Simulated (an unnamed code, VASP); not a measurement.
TaN: VASP beside the unnamed code

INCAR

```
PREC = Accurate ; ENCUT = 600
EDIFF = 1E-6 ; ISMEAR = 0
SIGMA = 0.15 ; LREAL = False
LASPH = True ; NELM = 120
ALGO = Normal ; ISIF = 2
LWAVE = False ; LCHARG = True
LELF = True ; LVHAR = True
NBANDS = 16 ; GGA_COMPAT = False
```

File KPOINTS:

```
regular mesh
0
Gamma
  18 18 18
```

The input POSCAR:

```
TaN
1.0
    0.0000000000      2.1375325951      2.1375325951
    2.1375325951      0.0000000000      2.1375325951
    2.1375325951      2.1375325951      0.0000000000
Ta N
1 1
Direct
    0.4989139126      0.5010860874      0.5010860874
    0.0140304995     -0.0140304995     -0.0140304995
```

Input for the unnamed code:

```yaml
crystal:
  lattice:
    - [0.0, 2.1375325951, 2.1375325951]
    - [2.1375325951, 0.0, 2.1375325951]
    - [2.1375325951, 2.1375325951, 0.0]
  atoms:
    - { symbol: Ta, position: [0.4989139126, 0.5010860874, 0.5010860874] }
    - { symbol: "N", position: [0.0140304995, -0.0140304995, -0.0140304995] }
basis:
  ecutwfc: 520.0
kpoints:
  mp_grid: { grid: [18, 18, 18] }
hamiltonian:
  xc: lda
  pseudopotentials: { kind: paw, paw: { folder: soft_1 } }
scf:
  occupations: { method: gaussian, width: 0.15 }
output:
  forces: true
  stress: true
  eigenvalues: true
```

Change from the starting cell: mode 4 frozen in at -0.061 Å, equal normal strain along x, y and z -0.0167.

Alike in both runs: task single point; functional LDA; k mesh 18 × 18 × 18; occupations gaussian, width 0.15 eV; no spin polarisation.

|  | VASP | unnamed code |
| --- | --- | --- |
| version | VASP 6.6.1 | unnamed code |
| potentials or method | VASP PAW LDA potentials, release 64 (Ta_sv_GW, N), cutoff 600 eV | scalar-relativistic, plane waves, PAW |
| valence electrons in the cell | 18 | 18 |

|  | VASP | unnamed code | unnamed code less VASP |
| --- | --- | --- | --- |
| gap on the k mesh at the Fermi level (eV) | none | none | - |
| pressure (GPa) | 23.9 | 22.1 | -1.78 |
| traceless stress, the component that is largest in VASP (GPa) | 1.92 | 1.89 | -0.022 |
| rms of the force components (eV/Å) | 0.449 | 0.443 | -0.0059 |

LDA's correlation is that of Perdew and Zunger in VASP and of Perdew and Wang (1992) in the unnamed code. Atom by atom the forces differ by 0.006 eV/Å (rms over components). A gap of «none» marks a metal or a gap that the smearing closes.

Spin-orbit coupling is off throughout.

How long it took:

|  | VASP | unnamed code |
| --- | --- | --- |
| wall time | not given | 20 s |
| run on | 1 core | 1 thread |
| processor | Intel Xeon 6975P-C (Granite Rapids) | AMD EPYC 7R43 (Zen 3) |
| launch command | `mpirun -np 1 vasp_std > vasp.out` | `dft run input.yaml --threads 1 --pin off --max-ram 2048MiB --backend cpu --events-out ev --progress --plain --runs-dir out` |

Each run was timed once on a shared host, so it is rough. A run may also have computed things that aren't shown. The unnamed code was a development build.
